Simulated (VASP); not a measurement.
# InGaAs2 (P1) in VASP: a series of runs, part 2 of 2

VASP 6.6.1. Earlier steps stand in the parts before.

### 4 Single point, r2SCAN

This run uses another cell than the first one, of 25.69 Å³/atom.

Input file POSCAR:

```
InGaAs2
1.0
    8.3282470000      0.0000000000      0.0000000000
    0.0000000000      8.3282470000      0.0000000000
    0.0000000000      0.0000000000      5.9251040000
Ga As In
4 8 4
Direct
   -0.0048375126      0.0009530217     -0.0081056805
   -0.0083976856      0.5018196506     -0.0065764247
    0.4938829264      0.0029797387     -0.0023741355
    0.5008675895      0.5057994798     -0.0052162797
   -0.0114219715      0.2444719759      0.2252279454
    0.2447537879      0.0029899449      0.7658436038
   -0.0046192194      0.7502486418      0.2403409290
    0.2500151593      0.5023096697      0.7593902149
    0.5005011259      0.2577255454      0.2280712710
    0.7499398133      0.0082145738      0.7677762281
    0.4966919209      0.7528658792      0.2310621046
    0.7662251132      0.4907294416      0.7742625277
    0.2539317098      0.2514298627      0.5092897947
    0.2540462597      0.7494712873      0.4957545049
    0.7464449601      0.2438079706      0.5088173980
    0.7506021375      0.7408122021      0.5042232170
```

Input file INCAR.step1:

```
SYSTEM = InGaAs2
PREC     = Accurate       ! precision mode
ENCUT    = 520            ! plane-wave cutoff, eV
ISMEAR   = -1             ! smearing method
SIGMA    = 0.052          ! smearing width, eV
LREAL    = Auto         
LASPH    = .True.         ! aspherical terms in the spheres
NELM     = 80             ! most SCF steps
NBANDS   = 86             ! bands
GGA      = PE             ! functional
ALGO     = Normal         ! electronic algorithm
EDIFF    = 1E-4           ! SCF threshold, eV
LWAVE    = .True.         ! write WAVECAR
LCHARG   = .False.        ! write CHGCAR
```

Input file INCAR.step2:

```
SYSTEM = InGaAs2
PREC     = Accurate       ! precision mode
ENCUT    = 520            ! plane-wave cutoff, eV
EDIFF    = 1E-7           ! SCF threshold, eV
ISMEAR   = -1             ! smearing method
SIGMA    = 0.052          ! smearing width, eV
LREAL    = Auto         
LASPH    = .True.         ! aspherical terms in the spheres
NELM     = 80             ! most SCF steps
ALGO     = Normal         ! electronic algorithm
ISIF     = 2              ! what is computed and relaxed
LWAVE    = .False.        ! write WAVECAR
LCHARG   = .True.         ! write CHGCAR
METAGGA  = R2SCAN         ! meta-GGA
LMIXTAU  = .True.       
LELF     = .True.         ! ELF
LVHAR    = .True.       
NBANDS   = 86             ! bands
ISTART   = 1
```

Input file KPOINTS:

```
Automatic mesh
0
Gamma
  2 2 2
  0 0 0
```

Potentials or basis: VASP PAW PBE potentials, release 64 (Ga_d, As, In_d).

Started as:

```sh
$ cat potpaw_PBE.64/Ga_d/POTCAR potpaw_PBE.64/As/POTCAR potpaw_PBE.64/In_d/POTCAR > POTCAR
$ cp INCAR.step1 INCAR
$ mpirun -np 1 vasp_std > vasp.out
$ cp INCAR.step2 INCAR
$ mpirun -np 1 vasp_std > vasp.out
```

OUTCAR:

```text
SYSTEM = InGaAs2
   PREC = Accurate
   ENCUT = 520
   EDIFF = 1E-7
   ISMEAR = -1
   LREAL = Auto
   LASPH = .True.
   NELM = 80
   ISIF = 2
   METAGGA = R2SCAN
   ISTART = 1

 ion  position               nearest neighbor table
   1  0.995  0.001  0.992-  10 2.44   5 2.46   6 2.47   7 2.55
   2  0.992  0.502  0.993-  12 2.28   7 2.53   5 2.55   8 2.56
   3  0.494  0.003  0.998-   6 2.49  11 2.50   9 2.52  10 2.53
   4  0.501  0.506  0.995-   9 2.49  11 2.49   8 2.51  12 2.57
   5  0.989  0.244  0.225-   1 2.46   2 2.55  15 2.62  13 2.78
   6  0.245  0.003  0.766-   1 2.47   3 2.49  13 2.57  14 2.65
[... 916 lines left out ...]
  Total        0.8074667      1.0440389     -0.6343837      0.2049644     -1.1307480      0.3639634
  in kB        3.1479805      4.0702781     -2.4732012      0.7990718     -4.4083212      1.4189436
  external PRESSURE =       1.5816858 kB  Pullay stress =       0.0000000 kB

 VOLUME and BASIS-vectors are now :
 -----------------------------------------------------------------------------
  energy-cutoff  :      520.00
  volume of cell :      410.96
      direct lattice vectors                 reciprocal lattice vectors
     8.328247000  0.000000000  0.000000000     0.120073288  0.000000000  0.000000000
     0.000000000  8.328247000  0.000000000     0.000000000  0.120073288  0.000000000
     0.000000000  0.000000000  5.925104000     0.000000000  0.000000000  0.168773409

 POSITION                                       TOTAL-FORCE (eV/Angst)
 -----------------------------------------------------------------------------------
      8.28796      0.00794      5.87708         0.095576     -0.213897      0.516760
      8.25831      4.17928      5.88614         1.580153     -0.083879      1.217889
      4.11318      0.02482      5.91104         0.226766      0.160645      0.130936
      4.17135      4.21242      5.89420         0.106691     -0.071597     -0.040363
      8.23312      2.03602      1.33450         0.808006      0.461726      0.316485
      2.03837      0.02490      4.53770         0.227533     -0.459675      0.196600
[... 8 lines left out ...]
      6.21658      2.03049      3.01480         0.044683      0.544843     -0.962948
      6.25120      6.16967      2.98757        -0.307730      0.430242      0.257455
 -----------------------------------------------------------------------------------
    total drift:                               -0.036700     -0.021134     -0.044626

  FREE ENERGIE OF THE ION-ELECTRON SYSTEM (eV)
  ---------------------------------------------------
  free  energy   TOTEN  =      -259.1028447868 eV

  energy  without entropy=     -259.0897652782  energy(sigma->0) =     -259.09630503
```

OUTCAR.step1:

```text
SYSTEM = InGaAs2
   PREC = Accurate
   ENCUT = 520
   ISMEAR = -1
   LREAL = Auto
   LASPH = .True.
   NELM = 80
[... 946 lines left out ...]
      2.03837      0.02490      4.53770         0.185662     -0.441739      0.182679
[... 8 lines left out ...]
      6.21658      2.03049      3.01480         0.020338      0.546780     -0.911261
      6.25120      6.16967      2.98757        -0.332814      0.408250      0.267854
 -----------------------------------------------------------------------------------
    total drift:                               -0.014528     -0.004396     -0.032710

  FREE ENERGIE OF THE ION-ELECTRON SYSTEM (eV)
  ---------------------------------------------------
  free  energy   TOTEN  =       -62.5865365441 eV

  energy  without entropy=      -62.5615930666  energy(sigma->0) =      -62.57406481
```

Run time: 20 min. Hardware: 1 thread of AMD EPYC 9R45 (Zen 5), shared host; peak memory 0.59 GiB.

What came out:

| Quantity | Value |
| --- | --- |
| Free energy | -259.1028 eV |
| Pressure | 0.2 GPa |
| Largest force | 2.121 eV/Å |
| Band gap on the k mesh | 0.21 eV |

Forces on the atoms (eV/Å):
```
Ga   0.096 -0.214  0.517
Ga   1.580 -0.084  1.218
Ga   0.227  0.161  0.131
Ga   0.107 -0.072 -0.040
As   0.808  0.462  0.316
As   0.228 -0.460  0.197
As   0.335  0.030 -0.831
As  -0.018  0.160  0.752
As  -0.204 -0.242  0.119
As  -0.531 -1.474  0.313
As   0.553  0.011 -0.309
As  -1.937  0.509 -0.700
In  -0.510 -0.002 -1.068
In  -0.470  0.239  0.091
In   0.045  0.545 -0.963
In  -0.308  0.430  0.257
```

Caveat: the k points lie up to 0.53 Å⁻¹ apart; the atoms stand as in a frame of molecular dynamics; the PAW data sets were made with another functional, which shifts forces and pressure a little; spin-orbit coupling is left out, which moves the levels of the heavy elements.

### 5 Summary

```csv
cell,gap on the mesh (eV),pressure (GPa),largest force (eV/Å)
"a = 8.316, b = 8.316, c = 5.916 Å, 16 atoms, atomic positions A",0.27,0.0,0.67
"a = 8.321, b = 8.321, c = 5.920 Å, 16 atoms, atomic positions B",0.25,0.1,1.46
"a = 8.328, b = 8.328, c = 5.925 Å, 16 atoms, atomic positions C",0.21,0.2,2.12
```

Alike in all rows: task single point; level r2SCAN; potentials or basis VASP PAW PBE potentials, release 64 (Ga_d, As, In_d); no spin polarisation; k mesh 2 × 2 × 2; cutoff (eV) 520; smearing fermi-dirac 0.052 eV.

Caveats: all runs use coarse meshes; the atoms stand as in a frame of molecular dynamics; the PAW data sets were made with another functional, which shifts forces and pressure a little; spin-orbit coupling is left out, which moves the levels of the heavy elements.

Absolute energies hang on the potentials; compare differences alone.
